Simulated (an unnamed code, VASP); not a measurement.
**BaTe: VASP beside the unnamed code**

File INCAR:

```
PREC = Accurate
ENCUT = 520
EDIFF = 1E-6
ISMEAR = 0
SIGMA = 0.1
LREAL = False
LASPH = True
NELM = 80
ALGO = Normal
ISIF = 2
LWAVE = False
LCHARG = False
GGA = PE
NBANDS = 15
```

File KPOINTS:

```
regular mesh
0
Gamma
  6 6 6
```

The input POSCAR:

```
BaTe
1.0
   -3.4616970200      3.4616970200      1.8897003600
    3.4616970200     -3.4616970200      1.8897003600
    3.4616970200      3.4616970200     -1.8897003600
Ba Te
1 1
Direct
    0.2500000000      0.7500000000      0.5000000000
    0.0000000000      0.0000000000      0.0000000000
```

Input for the unnamed code:

```yaml
crystal:
  lattice:
    - [-3.46169702, 3.46169702, 1.88970036]
    - [3.46169702, -3.46169702, 1.88970036]
    - [3.46169702, 3.46169702, -1.88970036]
  atoms:
    - { symbol: Ba, position: [0.25, 0.75, 0.5] }
    - { symbol: Te, position: [0.0, 0.0, 0.0] }
basis:
  ecutwfc: 420
kpoints:
  mp_grid: { grid: [6, 6, 6] }
hamiltonian:
  xc: pbe
scf:
  occupations: { method: gaussian, width: 0.1 }
  lower_state_search: "off"
output:
  forces: true
  stress: true
  eigenvalues: true
```

Alike in both runs: task single point; functional PBE; k mesh 6 × 6 × 6; occupations gaussian, width 0.1 eV; no spin polarisation.

|  | VASP | unnamed code |
| --- | --- | --- |
| version | VASP 6.6.1 | unnamed code |
| potentials or method | VASP PAW PBE potentials, release 64 (Ba_sv, Te) | scalar-relativistic, plane waves, PAW |
| plane-wave cutoff (eV) | 520 | 420 |
| valence electrons in the cell | 16 | 26 |

|  | VASP | unnamed code | unnamed code less VASP |
| --- | --- | --- | --- |
| gap on the k mesh at the Fermi level (eV) | 0.13 | 0.12 | -0.007 |
| least direct gap on the mesh (eV) | 0.31 | 0.26 | -0.054 |
| pressure (GPa) | -1.9 | -2.2 | -0.23 |
| traceless stress, the component that is largest in VASP (GPa) | 5.42 | 5.59 | +0.162 |

The functional is the same, so the differences come from potentials, cutoffs and numerics. VASP's potentials hold 16 valence electrons a cell and the unnamed code's 26, so a difference there can come from the potentials and not from the codes.

Spin-orbit coupling is off throughout.

Run times:

- unnamed code: 17 s of wall time on 1 thread of an AMD EPYC (Zen 3), started by `dft run input.yaml --threads 1 --pin off --max-ram 2560MiB --backend cpu --events-out ev --progress --plain --runs-dir out`.

Each run was timed once on a host shared with other jobs, which can slow it. A time includes anything else that the run computed. The unnamed code was a development build. These times show the scale of the cost.
